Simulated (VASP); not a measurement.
# LiCl (Fm-3m) in VASP: further runs

Aim: see how the results for LiCl move with the level of theory and the settings. Levels: PBEsol, PBE, LDA. Tasks: elastic constants, vibrations by perturbation theory, dielectric tensor.

Program: VASP 6.6.1. These are calculated values, not measurements. Logs are shortened: lines on timing, memory, paths and dates and some standing lists are left out, and cuts for length are marked.

### Step 1. The cell of the first run

It takes space group Fm-3m (No. 225, cubic). Conventional cell: a = 5.130 Å, b = 5.130 Å, c = 5.130 Å, α = 90.00°, β = 90.00°, γ = 90.00°. Within 3.4 Å of Cl (site symmetry m-3m) lie 6 Li at 2.56 Å. Li (site symmetry m-3m) has 6 Cl at 2.56 Å within 3.4 Å.

### Step 2. Elastic constants, PBEsol

Input file INCAR:

```
PREC = Accurate
ENCUT = 600
EDIFF = 1E-8
ISMEAR = -1
SIGMA = 0.05
LREAL = F
LASPH = T
NELM = 60
ALGO = Normal
ISIF = 3
LWAVE = F
LCHARG = F
GGA = PS
NBANDS = 12
IBRION = 6
NFREE = 2
POTIM = 0.015
NSW = 1
```

Input file KPOINTS:

```
regular mesh
0
Gamma
  7 7 7
```

Input file POSCAR:

```
LiCl
1.0
    0.0000000000      2.5647700000      2.5647700000
    2.5647700000      0.0000000000      2.5647700000
    2.5647700000      2.5647700000      0.0000000000
Cl Li
1 1
Direct
    0.5000000000      0.5000000000      0.5000000000
    0.0000000000      0.0000000000      0.0000000000
```

Potentials or basis: VASP PAW PBE potentials, release 64 (Cl, Li_sv).

Started as:

```console
cat potpaw_PBE.64/Cl/POTCAR potpaw_PBE.64/Li_sv/POTCAR > POTCAR
mpirun -np 1 vasp_std > vasp.out
```

OUTCAR:

```text
PREC = Accurate
   ENCUT = 600
   EDIFF = 1E-8
   ISMEAR = -1
   LREAL = F
   LASPH = T
   NELM = 60
   ISIF = 3
   GGA = PS
   IBRION = 6
   NFREE = 2
   POTIM = 0.015
   NSW = 1

 ion  position               nearest neighbor table
   1  0.500  0.500  0.500-   2 2.56   2 2.56   2 2.56   2 2.56   2 2.56   2 2.56
   2  0.000  0.000  0.000-   1 2.56   1 2.56   1 2.56   1 2.56   1 2.56   1 2.56

  LATTYP: Found a face centered cubic cell.
 ALAT       =     5.1295400000

  Lattice vectors:

 A1 = (   0.0000000000,   2.5647700000,   2.5647700000)
 A2 = (   2.5647700000,   0.0000000000,   2.5647700000)
 A3 = (   2.5647700000,   2.5647700000,   0.0000000000)

Analysis of symmetry for initial positions (statically):
=====================================================================
 Subroutine PRICEL returns:
 Original cell was already a primitive cell.

 Routine SETGRP: Setting up the symmetry group for a
 face centered cubic supercell.

 Subroutine GETGRP returns: Found 48 space group operations
 (whereof 48 operations were pure point group operations)
 out of a pool of 48 trial point group operations.

The static configuration has the point symmetry O_h .

Analysis of symmetry for dynamics (positions and initial velocities):
=====================================================================
 Subroutine PRICEL returns:
 Original cell was already a primitive cell.

 Routine SETGRP: Setting up the symmetry group for a
 face centered cubic supercell.

 Subroutine GETGRP returns: Found 48 space group operations
 (whereof 48 operations were pure point group operations)
 out of a pool of 48 trial point group operations.

The dynamic configuration has the point symmetry O_h .

 Subroutine INISYM returns: Found 48 space group operations
 (whereof 48 operations are pure point group operations),
 and found     1 'primitive' translations

----------------------------------------------------------------------------------------

                                     Primitive cell

  volume of cell :      33.7423

  direct lattice vectors                    reciprocal lattice vectors
     0.000000000  2.564770000  2.564770000    -0.194949255  0.194949255  0.194949255
     2.564770000  0.000000000  2.564770000     0.194949255 -0.194949255  0.194949255
     2.564770000  2.564770000  0.000000000     0.194949255  0.194949255 -0.194949255

  length of vectors
     3.627132518  3.627132518  3.627132518     0.337662014  0.337662014  0.337662014

  position of ions in fractional coordinates (direct lattice)
     0.500000000  0.500000000  0.500000000
     0.000000000  0.000000000  0.000000000

  ion indices of the primitive-cell ions
   primitive index   ion index
                 1           1
                 2           2

----------------------------------------------------------------------------------------

 KPOINTS: regular mesh

Automatic generation of k-mesh.
 Grid dimensions read from file:
 generate k-points for:    7    7    7

 Generating k-lattice:

  Cartesian coordinates                     Fractional coordinates (reciprocal lattice)
    -0.027849894  0.027849894  0.027849894     0.142857143  0.000000000  0.000000000
     0.027849894 -0.027849894  0.027849894     0.000000000  0.142857143  0.000000000
     0.027849894  0.027849894 -0.027849894     0.000000000  0.000000000  0.142857143

  Length of vectors
     0.048237431  0.048237431  0.048237431

  Shift w.r.t. Gamma in fractional coordinates (k-lattice)
     0.000000000  0.000000000  0.000000000

 Subroutine IBZKPT returns following result:
[... 214 lines left out ...]
      7      12.1378      0.00000
      8      12.2665      0.00000
      9      12.2665      0.00000
     10      14.5600      0.00000
     11      14.8534      0.00000
     12      14.8535      0.00000
[... 331 lines left out ...]
 k-point    24 :      -0.4286    0.0000    0.1429
  band No.  band energies     occupation
      1     -42.4120      2.00000
      2     -12.3044      2.00000
      3      -2.2509      2.00000
      4      -0.4138      2.00000
      5       0.0464      2.00000
      6       7.7064      0.00000
      7       9.8091      0.00000
      8      10.2131      0.00000
      9      12.5013      0.00000
     10      16.4768      0.00000
     11      16.7265      0.00000
     12      17.6458      0.00000

 [... further k-points ...]

[... ionic steps 4 to 14 ...]

--------------------------------------- Ionic step       15  -------------------------------------------

 number of electron      10.0000004 magnetization

------------------------ aborting loop because EDIFF is reached ----------------------------------------
[... 67 lines left out ...]
--------------------------------------- Ionic step       17  -------------------------------------------

 number of electron      10.0000001 magnetization

 Free energy of the ion-electron system (eV)
  ---------------------------------------------------
  ext. energy  EPLUGINS =         0.00000000
  ---------------------------------------------------
  free energy    TOTEN  =        -7.63452172 eV

  energy without entropy =       -7.63452172  energy(sigma->0) =       -7.63452172

 E-fermi :   1.6655     XC(G=0):  -8.9104

 val. band max:        0.5342700252   @ k =   0.0000   0.0000   0.0000
 cond. band min:       6.6699642108   @ k =   0.0000   0.0000   0.0000
 fundamental gap:      6.1356941856
 Fermi energy:         1.6654619705

 k-point     1 :       0.0000    0.0000    0.0000
  band No.  band energies     occupation
      1     -42.2783      2.00000
      2     -12.8583      2.00000
      3       0.5340      2.00000
      4       0.5343      2.00000
      5       0.5343      2.00000
      6       6.6700      0.00000
      7      12.3447      0.00000
      8      12.3447      0.00000
      9      12.3460      0.00000
     10      14.9340      0.00000
     11      14.9516      0.00000
     12      14.9516      0.00000
[... 331 lines left out ...]
 k-point    24 :       0.0000   -0.4286    0.1429
  band No.  band energies     occupation
      1     -42.2750      2.00000
      2     -12.2245      2.00000
      3      -2.1987      2.00000
      4      -0.3315      2.00000
      5       0.1589      2.00000
      6       7.8474      0.00000
      7       9.9082      0.00000
      8      10.3579      0.00000
      9      12.7323      0.00000
     10      16.7253      0.00000
     11      16.8969      0.00000
     12      17.8584      0.00000

 [... further k-points ...]

------------------------ aborting loop because EDIFF is reached ----------------------------------------

  FORCE on cell =-STRESS in cart. coord.  units (eV):
  Direction    XX          YY          ZZ          XY          YZ          ZX
  --------------------------------------------------------------------------------------
  -------------------------------------------------------------------------------------
  Total       -0.2733947     -0.2752435     -0.2752435     -0.0000000      0.0000000      0.0000000
  in kB      -12.9815138    -13.0693020    -13.0693020     -0.0000000      0.0000000      0.0000000
  external PRESSURE =     -13.0400392 kB  Pullay stress =       0.0000000 kB
[... 17 lines left out ...]
  FREE ENERGIE OF THE ION-ELECTRON SYSTEM (eV)
  ---------------------------------------------------
  free  energy   TOTEN  =        -7.6345217177 eV

  energy  without entropy=       -7.6345217177  energy(sigma->0) =       -7.63452172

 INTERNAL STRAIN TENSORS FROM STRAINED CELLS
 ============================================

 INTERNAL STRAIN TENSOR FOR ION    1 for displacements in x,y,z  (eV/Angst):
          X           Y           Z          XY          YZ          ZX
  --------------------------------------------------------------------------------
  x    -0.00000    -0.00000     0.00000    -0.00000    -0.00000     0.00000
  y     0.00000     0.00000    -0.00000    -0.00000     0.00000     0.00000
  z    -0.00000     0.00000    -0.00000     0.00000    -0.00000    -0.00000

 INTERNAL STRAIN TENSORS FROM DISPLACED ATOMS
 ============================================

 INTERNAL STRAIN TENSOR FOR ION    1 for displacements in x,y,z  (eV/Angst):
          X           Y           Z          XY          YZ          ZX
  --------------------------------------------------------------------------------
  x     0.00000     0.00000     0.00000     0.00000     0.00000     0.00000
  y     0.00000     0.00000     0.00000     0.00000     0.00000     0.00000
  z     0.00000     0.00000     0.00000     0.00000     0.00000     0.00000

 INTERNAL STRAIN TENSOR FOR ION    2 for displacements in x,y,z  (eV/Angst):
          X           Y           Z          XY          YZ          ZX
  --------------------------------------------------------------------------------
  x     0.00000     0.00000     0.00000     0.00000     0.00000     0.00000
  y     0.00000     0.00000     0.00000     0.00000     0.00000     0.00000
  z     0.00000     0.00000     0.00000     0.00000     0.00000     0.00000

 Eigenvectors and eigenvalues of the dynamical matrix
 ----------------------------------------------------

   1 f  =    5.459819 THz    34.305053 2PiTHz  182.119948 cm-1    22.579986 meV
             X         Y         Z           dx          dy          dz
      2.564770  2.564770  2.564770    -0.404106    0.000000    0.000000
      0.000000  0.000000  0.000000     0.914712    0.000000    0.000000
[... 21 lines left out ...]
   6 f/i=    0.013143 THz     0.082582 2PiTHz    0.438415 cm-1     0.054356 meV
             X         Y         Z           dx          dy          dz
      2.564770  2.564770  2.564770     0.000000    0.000000    0.914712
      0.000000  0.000000  0.000000     0.000000    0.000000    0.404106

--------------------------------------------------------------------------------------------------------

 ELASTIC MODULI CONTR FROM IONIC RELAXATION (kBar)
 Direction    XX          YY          ZZ          XY          YZ          ZX
 --------------------------------------------------------------------------------
 XX           0.0000      0.0000      0.0000      0.0000      0.0000      0.0000
 YY           0.0000      0.0000      0.0000      0.0000      0.0000      0.0000
 ZZ           0.0000      0.0000      0.0000      0.0000      0.0000      0.0000
 XY           0.0000      0.0000      0.0000      0.0000      0.0000      0.0000
 YZ           0.0000      0.0000      0.0000      0.0000      0.0000      0.0000
 ZX           0.0000      0.0000      0.0000      0.0000      0.0000      0.0000
 --------------------------------------------------------------------------------

 TOTAL ELASTIC MODULI (kBar)
 Direction    XX          YY          ZZ          XY          YZ          ZX
 --------------------------------------------------------------------------------
 XX         532.8286    196.0671    196.0671     -0.0000     -0.0000      0.0000
 YY         196.0671    532.8286    196.0671      0.0000     -0.0000      0.0000
 ZZ         196.0671    196.0671    532.8286     -0.0000     -0.0000      0.0000
 XY          -0.0000      0.0000     -0.0000    239.4314      0.0000     -0.0000
 YZ          -0.0000     -0.0000     -0.0000      0.0000    239.4314      0.0000
 ZX           0.0000      0.0000      0.0000     -0.0000      0.0000    239.4314
 --------------------------------------------------------------------------------
```

It took 3.8 min on 1 thread of Intel Xeon 6975P-C (Granite Rapids), shared host; peak memory 0.22 GiB.

What came out:

```yaml
Elastic_constants_C11_C12_C44: 52, 18, 24 GPa
Voigt_bulk_modulus: 30 GPa
Highest_phonon_frequency_at_Γ_LO-TO_splitting_left_out: 182 cm⁻¹
```

Phonon frequencies in cm⁻¹ (negative: imaginary):
```
              q point        frequencies
(0.000, 0.000, 0.000)  0 0 0 182 182 182
```

Elastic tensor in Voigt notation (GPa, in the Cartesian axes of the cell as first typed):
```
52 18 18  0  0  0
18 52 18  0  0  0
18 18 52  0  0  0
 0  0  0 24  0  0
 0  0  0  0 24  0
 0  0  0  0  0 24
```

Clamped-ion elastic tensor (GPa):
```
52 18 18  0  0  0
18 52 18  0  0  0
18 18 52  0  0  0
 0  0  0 24  0  0
 0  0  0  0 24  0
 0  0  0  0  0 24
```

On the elastic constants: the cell is under a tension of 1.3 GPa (a pressure of −1.3 GPa), the mean of the first three numbers on the first "in kB" line of OUTCAR. That line isn't among those quoted here. By convention, VASP's IBRION = 6 tables give the curvature of the energy in logarithmic strain, while the moduli and stability follow from the slopes of stress against strain. In a stressed cell the two differ by the pressure in the nine constants of the upper-left block (C11, C12, …, C33). So 1.3 GPa was taken from those nine, and the others, such as C44, are unchanged. That makes C11 52 GPa in place of 53, and the Voigt bulk modulus 30 GPa in place of 31. The table in the OUTCAR excerpt is as VASP printed it.

Caveat: the cell is under stress, which shifts elastic constants; the cutoff is under 1.25 times the usual one of these potentials, so pressure, stress and relaxed cells hold a basis-set (Pulay) error; the PAW data sets were made with another functional, which shifts forces and pressure a little.

### Step 3. Vibrations by perturbation theory, PBE

Input file INCAR:

```
ALGO = Normal
EDIFF = 1E-8
ENCUT = 520
GGA = PE
IBRION = 8
ISIF = 2
ISMEAR = -1
LASPH = T
LCHARG = F
LREAL = F
LWAVE = F
NELM = 60
NSW = 1
PREC = Accurate
SIGMA = 0.05
```

Input file KPOINTS:

```
k-points
0
Gamma
  7 7 7
```

POSCAR is that of step 2.

Potentials or basis: VASP PAW PBE potentials, release 64 (Cl, Li_sv).

Started as:

```console
cat potpaw_PBE.64/Cl/POTCAR potpaw_PBE.64/Li_sv/POTCAR > POTCAR
mpirun -np 1 vasp_std > vasp.out
```

OUTCAR:

```text
EDIFF = 1E-8
   ENCUT = 520
   GGA = PE
   IBRION = 8
   ISIF = 2
   ISMEAR = -1
   LASPH = T
   LREAL = F
   NELM = 60
   NSW = 1
   PREC = Accurate

 ion  position               nearest neighbor table
   1  0.500  0.500  0.500-   2 2.56   2 2.56   2 2.56   2 2.56   2 2.56   2 2.56
   2  0.000  0.000  0.000-   1 2.56   1 2.56   1 2.56   1 2.56   1 2.56   1 2.56

  LATTYP: Found a face centered cubic cell.
 ALAT       =     5.1295400000

  Lattice vectors:

 A1 = (   0.0000000000,   2.5647700000,   2.5647700000)
 A2 = (   2.5647700000,   0.0000000000,   2.5647700000)
 A3 = (   2.5647700000,   2.5647700000,   0.0000000000)

Analysis of symmetry for initial positions (statically):
=====================================================================
 Subroutine PRICEL returns:
 Original cell was already a primitive cell.

 Routine SETGRP: Setting up the symmetry group for a
 face centered cubic supercell.

 Subroutine GETGRP returns: Found 48 space group operations
 (whereof 48 operations were pure point group operations)
 out of a pool of 48 trial point group operations.

The static configuration has the point symmetry O_h .

Analysis of symmetry for dynamics (positions and initial velocities):
=====================================================================
 Subroutine PRICEL returns:
 Original cell was already a primitive cell.

 Routine SETGRP: Setting up the symmetry group for a
 face centered cubic supercell.

 Subroutine GETGRP returns: Found 48 space group operations
 (whereof 48 operations were pure point group operations)
 out of a pool of 48 trial point group operations.

[... 415 lines left out ...]
    total drift:                                0.000000      0.000000      0.000000

  FREE ENERGIE OF THE ION-ELECTRON SYSTEM (eV)
  ---------------------------------------------------
  free  energy   TOTEN  =        -7.3857489227 eV

  energy  without entropy=       -7.3857489226  energy(sigma->0) =       -7.38574892

[... ionic steps 2 to 3 ...]

--------------------------------------- Ionic step        4  -------------------------------------------

------------------------ aborting loop because EDIFF is reached ----------------------------------------

[... ionic steps 5 to 6 ...]

--------------------------------------- Ionic step        7  -------------------------------------------

 Free energy of the ion-electron system (eV)
  ---------------------------------------------------
  ---------------------------------------------------
  free energy    TOTEN  =        -0.16732106 eV

  energy without entropy =       -0.16732106

------------------------ aborting loop because EDIFF is reached ----------------------------------------

 INTERNAL STRAIN TENSOR  FOR ION    2  DIRECTION 1   (eV/Angst):
 -----------------------------------------------------------------------------
     0.00382  0.00000  0.00000
     0.00000  0.00023 -0.00000
     0.00000 -0.00000  0.00023

 INTERNAL STRAIN TENSOR FOR ION    2 for displacements in x,y,z  (eV/Angst):
          X           Y           Z          XY          YZ          ZX
  --------------------------------------------------------------------------------
  x     0.00000     0.00000     0.00000     0.00000     0.00000     0.00000
  y     0.00000     0.00000     0.00000     0.00000     0.00000     0.00000
  z     0.00000     0.00000     0.00000     0.00000     0.00000     0.00000

 SECOND DERIVATIVES (NOT SYMMETRIZED)
 ------------------------------------
               1X          1Y          1Z          2X          2Y          2Z
  1X    -0.671217    0.000000    0.000000    0.671217    0.000000    0.000000
  1Y     0.000000   -0.671217    0.000000    0.000000    0.671217    0.000000
  1Z     0.000000    0.000000   -0.671217    0.000000    0.000000    0.671217
  2X     0.655363    0.000000    0.000000   -0.655363    0.000000    0.000000
  2Y     0.000000    0.655363    0.000000    0.000000   -0.655363    0.000000
  2Z     0.000000    0.000000    0.655363    0.000000    0.000000   -0.655363

 Eigenvectors and eigenvalues of the dynamical matrix
 ----------------------------------------------------

   1 f  =    5.241813 THz    32.935280 2PiTHz  174.848046 cm-1    21.678385 meV
             X         Y         Z           dx          dy          dz
      2.564770  2.564770  2.564770     0.000000    0.410389    0.000000
      0.000000  0.000000  0.000000     0.000000   -0.911911    0.000000
[... 21 lines left out ...]
   6 f/i=    0.023444 THz     0.147306 2PiTHz    0.782023 cm-1     0.096958 meV
             X         Y         Z           dx          dy          dz
      2.564770  2.564770  2.564770     0.000000    0.000000    0.911911
      0.000000  0.000000  0.000000     0.000000    0.000000    0.410389

--------------------------------------------------------------------------------------------------------

 ELASTIC MODULI CONTR FROM IONIC RELAXATION (kBar)
 Direction    XX          YY          ZZ          XY          YZ          ZX
 --------------------------------------------------------------------------------
 XX           0.0000      0.0000      0.0000      0.0000      0.0000      0.0000
 YY           0.0000      0.0000      0.0000      0.0000      0.0000      0.0000
 ZZ           0.0000      0.0000      0.0000      0.0000      0.0000      0.0000
 XY           0.0000      0.0000      0.0000      0.0000      0.0000      0.0000
 YZ           0.0000      0.0000      0.0000      0.0000      0.0000      0.0000
 ZX           0.0000      0.0000      0.0000      0.0000      0.0000      0.0000
 --------------------------------------------------------------------------------
```

OSZICAR:

```text
N       E                     dE             d eps       ncg     rms          rms(c)
DAV:   1     0.439429878022E+02    0.43943E+02   -0.41625E+03   360   0.102E+03
DAV:   2    -0.566290169940E+01   -0.49606E+02   -0.48542E+02   494   0.168E+02
DAV:   3    -0.742028490277E+01   -0.17574E+01   -0.17557E+01   455   0.365E+01
[... 65 lines left out ...]
RMM:  30    -0.167320350407E+00   -0.26251E-06    0.95063E-08  1782   0.148E-04    0.286E-05
RMM:  31    -0.167320719275E+00   -0.36887E-06    0.88406E-08  1933   0.140E-04    0.178E-05
RMM:  32    -0.167320896849E+00   -0.17757E-06    0.80223E-08  1711   0.108E-04    0.177E-05
RMM:  33    -0.167321019114E+00   -0.12227E-06    0.71884E-08  1573   0.905E-05    0.112E-05
RMM:  34    -0.167321049964E+00   -0.30849E-07    0.62944E-08  1435   0.719E-05    0.335E-06
RMM:  35    -0.167321056969E+00   -0.70058E-08    0.54761E-08  1100   0.597E-05    0.231E-06
 Linear response finished
```

It took 71 s on 1 thread of AMD EPYC 9R45 (Zen 5), shared host; peak memory 0.15 GiB.

What came out:

```yaml
Highest_phonon_frequency_at_Γ_LO-TO_splitting_left_out: 175 cm⁻¹
```

Phonon frequencies in cm⁻¹ (negative: imaginary):
```
              q point           frequencies
(0.000, 0.000, 0.000)  -1 -1 -1 175 175 175
```

Caveat: the cutoff is under 1.25 times the usual one of these potentials, so pressure, stress and relaxed cells hold a basis-set (Pulay) error.

(Continued in part 2 of 2.)
